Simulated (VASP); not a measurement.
# KMgF3 (P1) in VASP: single point with PBE

Aim: the single point of KMgF3 with PBE.

All numbers are computed with VASP 6.6.1; they aren't measurements. Logs are shortened: lines on timing, memory, paths and dates and some standing lists are left out, and cuts for length are marked.

## (1) The cell of the first run

The typed cell holds 5 atoms: a = 5.147 Å, b = 3.061 Å, c = 5.994 Å, α = 104.26°, β = 106.51°, γ = 72.59°.

The cell was generated, and may not be a known phase.

## (2) Single point, PBE

INCAR reads:

```
SYSTEM = KMgF3
ALGO     = Normal         ! electronic algorithm
EDIFF    = 1E-6           ! SCF threshold, eV
ENCUT    = 520            ! plane-wave cutoff, eV
GGA      = PE             ! functional
ISIF     = 2              ! what is computed and relaxed
ISMEAR   = 0              ! smearing method
LASPH    = .True.         ! aspherical terms in the spheres
LCHARG   = .False.        ! write CHGCAR
LREAL    = .False.        ! projectors in reciprocal space
LWAVE    = .False.        ! write WAVECAR
NBANDS   = 24             ! bands
NELM     = 80             ! most SCF steps
PREC     = Accurate       ! precision mode
SIGMA    = 0.1            ! smearing width, eV
```

KPOINTS reads:

```
k-points
0
Gamma
  4 6 4
  0 0 0
```

POSCAR reads:

```
KMgF3
1.0
    5.1332230539     -0.1953192361      0.3182782242
    1.0415625148      2.8685452481     -0.2319844198
   -2.0702824918     -0.3700273127      5.6126035594
K Mg F
1 1 3
Direct
    0.2600772587      0.7800287085     -0.0077760047
    0.6909884221      0.8546903111      0.5672822099
    0.6305942602      0.0369958080      0.8765502544
    0.9671901588      0.2449883409      0.6260460461
    0.4710837612      0.3765437727      0.3858328285
```

Potentials or basis: VASP PAW PBE potentials, release 64 (K_sv, Mg, F).

Started as:

```bash
cat potpaw_PBE.64/K_sv/POTCAR potpaw_PBE.64/Mg/POTCAR potpaw_PBE.64/F/POTCAR > POTCAR
mpirun -np 1 vasp_std > vasp.out
```

OUTCAR:

```text
SYSTEM = KMgF3
   EDIFF = 1E-6
   ENCUT = 520
   GGA = PE
   ISIF = 2
   ISMEAR = 0
   LASPH = .True.
   LREAL = .False.
   NELM = 80
   PREC = Accurate

 ion  position               nearest neighbor table
   1  0.260  0.780  0.992-   3 2.58   3 2.58   5 2.73   4 2.74   4 2.76   5 2.77   2 3.28   2 3.52

   2  0.691  0.855  0.567-   3 1.89   4 2.02   5 2.02   4 2.02   5 2.03   1 3.28   1 3.52
   3  0.631  0.037  0.877-   2 1.89   1 2.58   1 2.58
   4  0.967  0.245  0.626-   2 2.02   2 2.02   1 2.74   1 2.76
   5  0.471  0.377  0.386-   2 2.02   2 2.03   1 2.73   1 2.77

  LATTYP: Found a triclinic cell.
 ALAT       =     5.1467882755
 B/A-ratio  =     1.3015881166
 C/A-ratio  =     0.5946604871
 COS(alpha) =     0.0093962202
 COS(beta)  =     0.2991613836
 COS(gamma) =     0.5139707280

  Lattice vectors:

 A1 = (  -5.1332230539,   0.1953192361,  -0.3182782242)
 A2 = (  -3.0629405621,   0.5653465488,  -5.9308817836)
 A3 = (  -1.0415625148,  -2.8685452481,   0.2319844198)

Analysis of symmetry for initial positions (statically):
=====================================================================
 Subroutine PRICEL returns:
 Original cell was already a primitive cell.

 Routine SETGRP: Setting up the symmetry group for a
 triclinic supercell.

 Subroutine GETGRP returns: Found  1 space group operations
 (whereof  1 operations were pure point group operations)
 out of a pool of  2 trial point group operations.

The static configuration has the point symmetry C_1 .

Analysis of symmetry for dynamics (positions and initial velocities):
=====================================================================
 Subroutine PRICEL returns:
 Original cell was already a primitive cell.

 Routine SETGRP: Setting up the symmetry group for a
 triclinic supercell.

 Subroutine GETGRP returns: Found  1 space group operations
 (whereof  1 operations were pure point group operations)
 out of a pool of  2 trial point group operations.

The dynamic configuration has the point symmetry C_1 .

 Subroutine INISYM returns: Found  1 space group operations
 (whereof  1 operations are pure point group operations),
 and found     1 'primitive' translations

----------------------------------------------------------------------------------------
[... 98 lines left out ...]
   NELM   =     80;   NELMIN=  2; NELMDL= -5     # of ELM steps
   EDIFF  = 0.1E-05   stopping-criterion for ELM
   LREAL  =      F    real-space projection
   EDIFFG = 0.1E-04   stopping-criterion for IOM
   NSW    =      0    number of steps for IOM
   IBRION =     -1    ionic relax: 0-MD 1-quasi-New 2-CG
   NFREE  =      0    steps in history (QN), initial steepest desc. (CG)
   ISIF   =      2    stress and relaxation
   ISYM   =      2    0-nonsym 1-usesym 2-fastsym
   POTIM  = 0.5000    time-step for ionic-motion
   TEBEG  =    0.0;   TEEND  =   0.0 temperature during run
   PSTRESS=    0.0 pullay stress
   NELECT =      32.0000    total number of electrons
   NUPDOWN=      -1.0000    fix difference up-down
   EMIN   =  10.00;   EMAX   =-10.00  energy-range for DOS
   EFERMI =   0.00;   METHOD = LEGACY
   ISMEAR =     0;   SIGMA  =   0.10  broadening in eV -4-tet -1-fermi 0-gaus
   EFERMI_NEDOS =   21; number of points for ismear=-14 and -15
   IALGO  =     38    algorithm
   IMIX   =      4    mixing-type and parameters
     AMIX     =   0.40;   BMIX     =  1.00
     AMIX_MAG =   1.60;   BMIX_MAG =  1.00
  volume/ion in A,a.u.               =      17.00       114.75
  Fermi-wavevector in a.u.,A,eV,Ry     =   1.182002  2.233660 19.009085  1.397128
  Thomas-Fermi vector in A             =   2.318264
   LORBIT       =      0    0 simple, 1 ext, 2 COOP (PROOUT), +10 PAW based schemes
   GGA     = PE    functional components
   LHFCALC =     F    Hartree Fock is set to
   AEXX    =    0.0000 exact exchange contribution
   IVDW    =     0    specifies the selected vdW correction
   LEPSILON=     F    determine dielectric tensor
   LRPA    =     F    only Hartree local field effects (RPA)
 non-spin polarized calculation
 Gauss-broadening in eV      SIGMA  =   0.10
  energy-cutoff  :      520.00
  volume of cell :       85.02
 maximum number of plane-waves:      2310
 NGX is ok and might be reduce to    40

 number of electron      32.0000004 magnetization

 Free energy of the ion-electron system (eV)
  ---------------------------------------------------
  ext. energy  EPLUGINS =         0.00000000
  ---------------------------------------------------
  free energy    TOTEN  =       -23.44701526 eV

  energy without entropy =      -23.44701526  energy(sigma->0) =      -23.44701526

 E-fermi :  -2.0720     XC(G=0):  -8.0577

 val. band max:       -2.5534243691   @ k =   0.5000   0.0000   0.5000
 cond. band min:       2.8588298498   @ k =   0.0000   0.0000   0.0000
 fundamental gap:      5.4122542190
 Fermi energy:        -2.0720072594

 k-point     1 :       0.0000    0.0000    0.0000
  band No.  band energies     occupation
      1     -29.3165      2.00000
      2     -23.0572      2.00000
      3     -22.6036      2.00000
      4     -21.8291      2.00000
      5     -12.7776      2.00000
      6     -12.7324      2.00000
[... 637 lines left out ...]
     23       9.7181      0.00000
     24       9.9786      0.00000

 [... further k-points ...]

------------------------ aborting loop because EDIFF is reached ----------------------------------------

  FORCE on cell =-STRESS in cart. coord.  units (eV):
  Direction    XX          YY          ZZ          XY          YZ          ZX
  --------------------------------------------------------------------------------------
  -------------------------------------------------------------------------------------
  Total       -0.1521026     -0.1555995      0.0480803     -0.0189300     -0.0250231     -0.0562562
  in kB       -2.8663376     -2.9322347      0.9060621     -0.3567313     -0.4715545     -1.0601351
  external PRESSURE =      -1.6308367 kB  Pullay stress =       0.0000000 kB

 VOLUME and BASIS-vectors are now :
 -----------------------------------------------------------------------------
  energy-cutoff  :      520.00
  volume of cell :       85.02
      direct lattice vectors                 reciprocal lattice vectors
     5.133223054 -0.195319236  0.318278224     0.188358113 -0.063110064  0.065317647
     1.041562515  2.868545248 -0.231984420     0.011508824  0.346621330  0.027097206
    -2.070282492 -0.370027313  5.612603559    -0.010205677  0.017905649  0.175586416

 POSITION                                       TOTAL-FORCE (eV/Angst)
 -----------------------------------------------------------------------------------
      0.09330      1.81960      5.47078        -0.007809      0.006799     -0.007760
      3.26278      2.10684      3.20558         0.007552     -0.004278      0.010550
      1.46081     -0.34139      5.11185         0.004659     -0.005400      0.003249
      3.92388      0.28220      3.76475        -0.017971      0.007597     -0.025466
      2.01159      0.84535      2.22811         0.013570     -0.004719      0.019427
 -----------------------------------------------------------------------------------
    total drift:                               -0.000440      0.000043     -0.000365

  FREE ENERGIE OF THE ION-ELECTRON SYSTEM (eV)
  ---------------------------------------------------
  free  energy   TOTEN  =       -23.4470152589 eV

  energy  without entropy=      -23.4470152589  energy(sigma->0) =      -23.44701526
```

stdout:

```text
POSCAR found type information on POSCAR K MgF
 POSCAR found :  3 types and       5 ions
 scaLAPACK will be used
 LDA part: xc-table for (Slater+PW92), standard interpolation
 POSCAR, INCAR and KPOINTS ok, starting setup
 FFT: planning ... GRIDC
 FFT: planning ... GRID_SOFT
 FFT: planning ... GRID
 WAVECAR not read
 entering main loop
```

Run time: 1.9 min. Hardware: 1 thread of Intel Xeon Platinum 8259CL at 2.50GHz (Skylake/Cascade Lake), shared host; peak memory 0.26 GiB.

Results:

```yaml
Free_energy: -23.4470 eV
Pressure: -0.2 GPa
Largest_force: 0.032 eV/Å
Band_gap_on_the_k_mesh: 5.41 eV (least direct gap 5.43 eV)
```

Forces in eV/Å, atoms in the order of the input:
```
K   -0.008  0.007 -0.008
Mg   0.008 -0.004  0.011
F    0.005 -0.005  0.003
F   -0.018  0.008 -0.025
F    0.014 -0.005  0.019
```

Stress tensor (GPa, compression positive):
```
-0.29 -0.04 -0.11
-0.04 -0.29 -0.05
-0.11 -0.05  0.09
```

A k mesh can miss the band edges.
